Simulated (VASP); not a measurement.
Ga2O3, 5 atoms in the cell. The structure is trigonal, space group P-3m1 (No. 164). The conventional cell has a = 2.993 Å, b = 2.993 Å, c = 6.996 Å, α = 90.00°, β = 90.00°, γ = 120.00°. Ga (site symmetry 3m) has 6 O at 1.88 to 2.22 Å within 2.5 Å. Within 3.0 Å of O (site symmetry -3m) lie 6 Ga at 2.22 Å and 12 O at 2.74 to 2.99 Å. Within 2.5 Å of O (site symmetry 3m) lie 3 Ga at 1.88 Å. 

```yaml
Program: VASP 6.6.1
Task: vibrations by perturbation theory
Functional: PBEsol
Potentials_or_basis: VASP PAW PBE potentials, release 64 (Ga_d, O)
Cutoff: 520 eV
k_mesh: 9 × 9 × 4
Occupations: gaussian, width 0.01 eV
Spin: no spin polarisation
Dipole_correction: no
Further_INCAR_settings: ALGO = Normal; EDIFF = 1e-08; IBRION = 8; NSW = 1
```

Potentials or basis: VASP PAW PBE potentials, release 64 (Ga_d, O).

The run is started by

```console
$ cat potpaw_PBE.64/Ga_d/POTCAR potpaw_PBE.64/O/POTCAR > POTCAR
$ mpirun -np 1 vasp_std > vasp.out
```

Hardware: 1 thread of Intel Xeon 8259CL, with other jobs on the host.

**Question.** Estimate the wall time of this run.

**Answer.** Wall time 36 min on 1 thread of Intel Xeon 8259CL, on a shared host, peak memory 0.68 GiB. Counts: scf iterations 233, k points 43.
